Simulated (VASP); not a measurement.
# Sn2H3Br (P-3m1) in VASP: further runs

Sn2H3Br is run at these levels: PBE; tasks: relaxation of cell and atoms, single point.

Program: VASP 6.6.1. These are calculated values, not measurements. Logs are shortened: lines on timing, memory, paths and dates and some standing lists are left out, and cuts for length are marked.

**1. The cell of the first run**

The structure is trigonal, space group P-3m1 (No. 164). Conventional cell: a = 4.200 Å, b = 4.200 Å, c = 7.070 Å, α = 90.00°, β = 90.00°, γ = 120.00°. Within 3.2 Å of Sn (site symmetry 3m) lie 7 H at 2.40 to 2.92 Å and 3 Br at 3.09 Å. H (site symmetry 3m) has 4 Sn at 2.40 to 2.57 Å and 6 H at 2.55 to 2.88 Å within 3.2 Å. H (site symmetry -3m) has 6 H at 2.55 Å and 6 Sn at 2.92 Å and 2 Br at 3.54 Å within 3.6 Å. Br (site symmetry -3m) has 6 Sn at 3.09 Å and 8 H at 3.54 to 3.67 Å and 6 Br at 4.20 Å within 4.3 Å.

**2. Relaxation of cell and atoms, PBE**

Input file INCAR:

```
PREC = Accurate
ENCUT = 500
EDIFF = 1E-7
ISMEAR = 0
SIGMA = 0.15
LREAL = F
LASPH = T
NELM = 120
ALGO = Normal
ISIF = 3
LWAVE = F
LCHARG = F
GGA = PE
IBRION = 2
NSW = 36
EDIFFG = -0.08
GGA_COMPAT = F
NELMIN = 4
```

Input file KPOINTS:

```
regular mesh
0
Gamma
  3 3 2
```

Input file POSCAR:

```
Sn2H3Br
1.0
    4.2000000000      0.0000000000      0.0000000000
   -2.1000000000      3.6373067000      0.0000000000
    0.0000000000      0.0000000000      7.0700000000
Sn H Br
2 3 1
Direct
    0.6666666700      0.3333333300      0.7300000000
    0.3333333300      0.6666666700      0.2700000000
    0.6666666700      0.3333333300      0.3900000000
    0.3333333300      0.6666666700      0.6100000000
    0.0000000000      0.0000000000      0.5000000000
    0.0000000000      0.0000000000      0.0000000000
```

Potentials or basis: VASP PAW PBE potentials, release 64 (Sn_d, H, Br).

Command:

```bash
$ cat potpaw_PBE.64/Sn_d/POTCAR potpaw_PBE.64/H/POTCAR potpaw_PBE.64/Br/POTCAR > POTCAR
$ mpirun -np 1 vasp_std > vasp.out
```

OUTCAR:

```text
PREC = Accurate
   ENCUT = 500
   EDIFF = 1E-7
   ISMEAR = 0
   LREAL = F
   LASPH = T
   NELM = 120
   ISIF = 3
   GGA = PE
   IBRION = 2
   NSW = 36
   EDIFFG = -0.08
   NELMIN = 4

 ion  position               nearest neighbor table
   1  0.667  0.333  0.730-   6 3.09   6 3.09   6 3.09
   2  0.333  0.667  0.270-   6 3.09   6 3.09   6 3.09
   3  0.667  0.333  0.390-
   4  0.333  0.667  0.610-
   5  0.000  0.000  0.500-
   6  0.000  0.000  0.000-   1 3.09   2 3.09   1 3.09   2 3.09   1 3.09   2 3.09

  LATTYP: Found a hexagonal cell.
 ALAT       =     4.2000000000
 C/A-ratio  =     1.6833333333

  Lattice vectors:

 A1 = (   4.2000000000,   0.0000000000,   0.0000000000)
 A2 = (  -2.1000000000,   3.6373067000,   0.0000000000)
 A3 = (   0.0000000000,   0.0000000000,   7.0700000000)

Analysis of symmetry for initial positions (statically):
=====================================================================
 Subroutine PRICEL returns:
 Original cell was already a primitive cell.

 Routine SETGRP: Setting up the symmetry group for a
 hexagonal supercell.

 Subroutine GETGRP returns: Found 12 space group operations
 (whereof 12 operations were pure point group operations)
 out of a pool of 24 trial point group operations.

The static configuration has the point symmetry D_3d.

Analysis of symmetry for dynamics (positions and initial velocities):
=====================================================================
 Subroutine PRICEL returns:
 Original cell was already a primitive cell.

 Routine SETGRP: Setting up the symmetry group for a
 hexagonal supercell.

 Subroutine GETGRP returns: Found 12 space group operations
 (whereof 12 operations were pure point group operations)
 out of a pool of 24 trial point group operations.

The dynamic configuration has the point symmetry D_3d.

 Subroutine INISYM returns: Found 12 space group operations
 (whereof 12 operations are pure point group operations),
 and found     1 'primitive' translations

----------------------------------------------------------------------------------------

                                     Primitive cell

  volume of cell :     108.0062

  direct lattice vectors                    reciprocal lattice vectors
     4.200000000  0.000000000  0.000000000     0.238095238  0.137464350  0.000000000
    -2.100000000  3.637306700  0.000000000     0.000000000  0.274928699  0.000000000
     0.000000000  0.000000000  7.070000000     0.000000000  0.000000000  0.141442716

  length of vectors
     4.200000000  4.200000004  7.070000000     0.274928700  0.274928699  0.141442716

  position of ions in fractional coordinates (direct lattice)
     0.666666670  0.333333330  0.730000000
     0.333333330  0.666666670  0.270000000
     0.666666670  0.333333330  0.390000000
     0.333333330  0.666666670  0.610000000
     0.000000000  0.000000000  0.500000000
     0.000000000  0.000000000  0.000000000

  ion indices of the primitive-cell ions
   primitive index   ion index
                 1           1
                 2           2
                 3           3
                 4           4
                 5           5
                 6           6

----------------------------------------------------------------------------------------

 KPOINTS: regular mesh

Automatic generation of k-mesh.
 Grid dimensions read from file:
 generate k-points for:    3    3    2

 Generating k-lattice:

  Cartesian coordinates                     Fractional coordinates (reciprocal lattice)
     0.079365079  0.045821450  0.000000000     0.333333333  0.000000000  0.000000000
     0.000000000  0.091642900  0.000000000     0.000000000  0.333333333  0.000000000
     0.000000000  0.000000000  0.070721358     0.000000000  0.000000000  0.500000000

  Length of vectors
     0.091642900  0.091642900  0.070721358

  Shift w.r.t. Gamma in fractional coordinates (k-lattice)
     0.000000000  0.000000000  0.000000000

 Subroutine IBZKPT returns following result:
 ===========================================

 Found      6 irreducible k-points:

 Following reciprocal coordinates:
            Coordinates               Weight
  0.000000  0.000000  0.000000      1.000000
  0.333333 -0.000000  0.000000      6.000000
  0.333333  0.333333  0.000000      2.000000
  0.000000  0.000000  0.500000      1.000000
  0.333333 -0.000000  0.500000      6.000000
  0.333333  0.333333  0.500000      2.000000
   k-points           NKPTS =      6   k-points in BZ     NKDIM =      6   number of bands    NBANDS=     23
   number of dos      NEDOS =    301   number of ions     NIONS =      6
   total plane-waves  NPLWV =  55296
   dimension x,y,z NGX =    32 NGY =   32 NGZ =   54
   dimension x,y,z NGXF=    64 NGYF=   64 NGZF=  108
   ions per type =               2   3   1
   NGX,Y,Z   is equivalent  to a cutoff of  12.67, 12.67, 12.70 a.u.
   NGXF,Y,Z  is equivalent  to a cutoff of  25.33, 25.33, 25.40 a.u.
 SYSTEM =  unknown system
   PREC   = accura    normal or accurate (medium, high low for compatibility)
   ISTART =      0    job   : 0-new  1-cont  2-samecut
   ICHARG =      2    charge: 1-file 2-atom 10-const
   ISPIN  =      1    spin polarized calculation?
   LNONCOLLINEAR =      F non collinear calculations
   LSORBIT =      F    spin-orbit coupling
   LASPH  =      T    aspherical Exc in radial PAW
   ENCUT  =  500.0 eV  36.75 Ry    6.06 a.u.   7.66  7.66 12.89*2*pi/ulx,y,z
   NELM   =    120;   NELMIN=  4; NELMDL= -5     # of ELM steps
   EDIFF  = 0.1E-06   stopping-criterion for ELM
   LREAL  =      F    real-space projection
   EDIFFG = -.8E-01   stopping-criterion for IOM
   NSW    =     36    number of steps for IOM
   IBRION =      2    ionic relax: 0-MD 1-quasi-New 2-CG
   NFREE  =      1    steps in history (QN), initial steepest desc. (CG)
   ISIF   =      3    stress and relaxation
   ISYM   =      2    0-nonsym 1-usesym 2-fastsym
   POTIM  = 0.5000    time-step for ionic-motion
   TEBEG  =    0.0;   TEEND  =   0.0 temperature during run
   PSTRESS=    0.0 pullay stress
   NELECT =      38.0000    total number of electrons
   NUPDOWN=      -1.0000    fix difference up-down
   EMIN   =  10.00;   EMAX   =-10.00  energy-range for DOS
   EFERMI =   0.00;   METHOD = LEGACY
   ISMEAR =     0;   SIGMA  =   0.15  broadening in eV -4-tet -1-fermi 0-gaus
   EFERMI_NEDOS =   21; number of points for ismear=-14 and -15
   IALGO  =     38    algorithm
   IMIX   =      4    mixing-type and parameters
     AMIX     =   0.40;   BMIX     =  1.00
     AMIX_MAG =   1.60;   BMIX_MAG =  1.00
  volume/ion in A,a.u.               =      18.00       121.48
  Fermi-wavevector in a.u.,A,eV,Ry     =   1.155721  2.183997 18.173192  1.335692
  Thomas-Fermi vector in A             =   2.292348
   LORBIT       =      0    0 simple, 1 ext, 2 COOP (PROOUT), +10 PAW based schemes
   GGA     = PE    functional components
   LHFCALC =     F    Hartree Fock is set to
   AEXX    =    0.0000 exact exchange contribution
   IVDW    =     0    specifies the selected vdW correction
   LEPSILON=     F    determine dielectric tensor
   LRPA    =     F    only Hartree local field effects (RPA)
 conjugate gradient relaxation of ions
 non-spin polarized calculation
 Gauss-broadening in eV      SIGMA  =   0.15
  energy-cutoff  :      500.00
  volume of cell :      108.01
 maximum number of plane-waves:      2766
 NGX is ok and might be reduce to    30
   NGX = 15   NGY = 15   NGZ = 25

--------------------------------------- Ionic step        1  -------------------------------------------

 number of electron      37.9999993 magnetization

 Free energy of the ion-electron system (eV)
  ---------------------------------------------------
  ext. energy  EPLUGINS =         0.00000000
  ---------------------------------------------------
  free energy    TOTEN  =       -16.75859072 eV

  energy without entropy =      -16.75719179  energy(sigma->0) =      -16.75789126

------------------------ aborting loop because EDIFF is reached ----------------------------------------

  FORCE on cell =-STRESS in cart. coord.  units (eV):
  Direction    XX          YY          ZZ          XY          YZ          ZX
  --------------------------------------------------------------------------------------
  -------------------------------------------------------------------------------------
  Total       -1.4127798     -1.4127798     -1.4994780     -0.0000000     -0.0000000      0.0000000
  in kB      -20.9573536    -20.9573536    -22.2434447     -0.0000000     -0.0000000      0.0000000
  external PRESSURE =     -21.3860506 kB  Pullay stress =       0.0000000 kB

 VOLUME and BASIS-vectors are now :
 -----------------------------------------------------------------------------
  energy-cutoff  :      500.00
  volume of cell :      108.01
      direct lattice vectors                 reciprocal lattice vectors
     4.200000000  0.000000000  0.000000000     0.238095238  0.137464350  0.000000000
    -2.100000000  3.637306700  0.000000000     0.000000000  0.274928699  0.000000000
     0.000000000  0.000000000  7.070000000     0.000000000  0.000000000  0.141442716
[... 81 lines left out ...]
 POSITION                                       TOTAL-FORCE (eV/Angst)
 -----------------------------------------------------------------------------------
      2.03791      1.17659      4.68355        -0.000000      0.000000     -0.252458
     -0.00000      2.35317      2.16457         0.000000     -0.000000      0.252458
      2.03791      1.17659      2.62324        -0.000000      0.000000     -0.145539
     -0.00000      2.35317      4.22488         0.000000     -0.000000      0.145539
      0.00000     -0.00000      3.42406        -0.000000     -0.000000      0.000000
      0.00000     -0.00000      6.84812        -0.000000     -0.000000      0.000000
 -----------------------------------------------------------------------------------
    total drift:                               -0.000000     -0.000000     -0.000000

  FREE ENERGIE OF THE ION-ELECTRON SYSTEM (eV)
  ---------------------------------------------------
  free  energy   TOTEN  =       -17.8085666087 eV

  energy  without entropy=      -17.7833565979  energy(sigma->0) =      -17.79596160

--------------------------------------- Ionic step        4  -------------------------------------------

 number of electron      38.0000004 magnetization

 E-fermi :   5.3998     XC(G=0):  -9.5555

 val. band max:        5.3443182370   @ k =   0.0000   0.0000   0.0000
 cond. band min:       5.4828879536   @ k =   0.3333  -0.0000   0.5000
 fundamental gap:      0.1385697165
 Fermi energy:         5.3997786719

 k-point     1 :       0.0000    0.0000    0.0000
  band No.  band energies     occupation
      1     -16.6315      2.00000
      2     -16.6315      2.00000
      3     -16.6146      2.00000
      4     -16.6146      2.00000
      5     -16.6038      2.00000
      6     -16.5723      2.00000
[... 15 lines left out ...]
     22       8.8278      0.00000
     23       8.8278      0.00000
[... 150 lines left out ...]
 POSITION                                       TOTAL-FORCE (eV/Angst)
 -----------------------------------------------------------------------------------
      2.03592      1.17544      4.66840        -0.000000      0.000000     -0.115179
     -0.00000      2.35088      2.17264         0.000000     -0.000000      0.115179
      2.03592      1.17544      2.61897        -0.000000      0.000000     -0.164470
     -0.00000      2.35088      4.22207         0.000000     -0.000000      0.164470
      0.00000     -0.00000      3.42052        -0.000000     -0.000000      0.000000
      0.00000     -0.00000      0.00000        -0.000000     -0.000000      0.000000
 -----------------------------------------------------------------------------------
    total drift:                               -0.000000      0.000000     -0.000000

  FREE ENERGIE OF THE ION-ELECTRON SYSTEM (eV)
  ---------------------------------------------------
  free  energy   TOTEN  =       -17.8088422457 eV

  energy  without entropy=      -17.7839560804  energy(sigma->0) =      -17.79639916

--------------------------------------- Ionic step        5  -------------------------------------------

 number of electron      38.0000004 magnetization

 Free energy of the ion-electron system (eV)
  ---------------------------------------------------
  ext. energy  EPLUGINS =         0.00000000
  ---------------------------------------------------
  free energy    TOTEN  =       -17.85309283 eV

  energy without entropy =      -17.82883768  energy(sigma->0) =      -17.84096526

 E-fermi :   4.9597     XC(G=0):  -9.3710

 val. band max:        4.8919982913   @ k =   0.0000   0.0000   0.0000
 cond. band min:       5.0452052941   @ k =   0.3333  -0.0000   0.5000
 fundamental gap:      0.1532070028
 Fermi energy:         4.9597228798

 k-point     1 :       0.0000    0.0000    0.0000
  band No.  band energies     occupation
      1     -17.0942      2.00000
      2     -17.0942      2.00000
      3     -17.0785      2.00000
      4     -17.0785      2.00000
      5     -17.0640      2.00000
      6     -17.0380      2.00000
[... 15 lines left out ...]
     22       8.2691      0.00000
     23       8.2691      0.00000
[... 150 lines left out ...]
 POSITION                                       TOTAL-FORCE (eV/Angst)
 -----------------------------------------------------------------------------------
      2.05609      1.18708      4.74138        -0.000000      0.000000     -0.038771
     -0.00000      2.37417      2.24346         0.000000     -0.000000      0.038771
      2.05609      1.18708      2.66054        -0.000000      0.000000     -0.032174
     -0.00000      2.37417      4.32429         0.000000     -0.000000      0.032174
     -2.05609      3.56125      3.49242         0.000000     -0.000000      0.000000
     -2.05609      3.56125      0.00000         0.000000      0.000000      0.000000
 -----------------------------------------------------------------------------------
    total drift:                                0.000000      0.000000      0.000000

  FREE ENERGIE OF THE ION-ELECTRON SYSTEM (eV)
  ---------------------------------------------------
  free  energy   TOTEN  =       -17.8530928302 eV

  energy  without entropy=      -17.8288376798  energy(sigma->0) =      -17.84096526

 reached required accuracy - stopping structural energy minimisation
```

Run time: 86 s. Hardware: 1 thread of Intel Xeon 8481C, shared host; peak memory 0.23 GiB.

Results:

```yaml
Free_energy: -17.8531 eV
Relaxed_volume: 17.05 Å³/atom
Relaxed_cell: a = 4.112 Å, b = 4.112 Å, c = 6.985 Å, α = 90.00°, β = 90.00°, γ = 120.00°
Space_group_after_relaxing_to_0.1_Å: P-3m1 (No. 164)
Energy_gained_by_relaxing: 182.4 meV/atom
Ionic_steps: 5
Pressure_after_relaxing: 0.4 GPa
Largest_force_after_relaxing: 0.039 eV/Å
Band_gap_on_the_k_mesh: zero (bands 19 and 20 overlap by 0.77 eV)
```

Forces in eV/Å, atoms in the order of the input:
```
Sn   0.000  0.000 -0.039
Sn   0.000  0.000  0.039
H    0.000  0.000 -0.032
H    0.000  0.000  0.032
H    0.000  0.000  0.000
Br   0.000  0.000  0.000
```

Stress tensor (GPa, compression positive):
```
0.18 0.00 0.00
0.00 0.18 0.00
0.00 0.00 0.72
```

The path:
| step | energy change (eV) | largest force (eV/Å) | pressure (GPa) | volume (Å³) |
| --- | --- | --- | --- | --- |
| 1 | 0.0000 | 2.5751 | -2.14 | 108.01 |
| 2 | -0.6059 | 1.8601 | -1.21 | 104.29 |
| 3 | -1.0500 | 0.2525 | 2.03 | 98.52 |
| 4 | -1.0503 | 0.1645 | 2.31 | 98.23 |
| 5 | -1.0945 | 0.0388 | 0.36 | 102.29 |

Final structure:
```xyz
6
Lattice="4.1122 0.0000 0.0000 -2.0561 3.5612 0.0000 0.0000 0.0000 6.9848" Properties=species:S:1:pos:R:3 pbc="T T T"
Sn    2.0561    1.1871    4.7414
Sn    0.0000    2.3742    2.2435
H     2.0561    1.1871    2.6605
H     0.0000    2.3742    4.3243
H    -2.0561    3.5612    3.4924
Br   -2.0561    3.5612    0.0000
```

Caveat: the k points lie up to 0.59 Å⁻¹ apart in the final cell, too coarse for converged energies and pressures of a metal; spin-orbit coupling is left out, which moves the levels of the heavy elements; the relaxation stopped at a loose force limit of 0.08 eV/Å, so its end isn't a converged minimum.

(Continued in part 2 of 2.)

The gap in the log of VASP goes by the Fermi energy; the results here count the filled bands.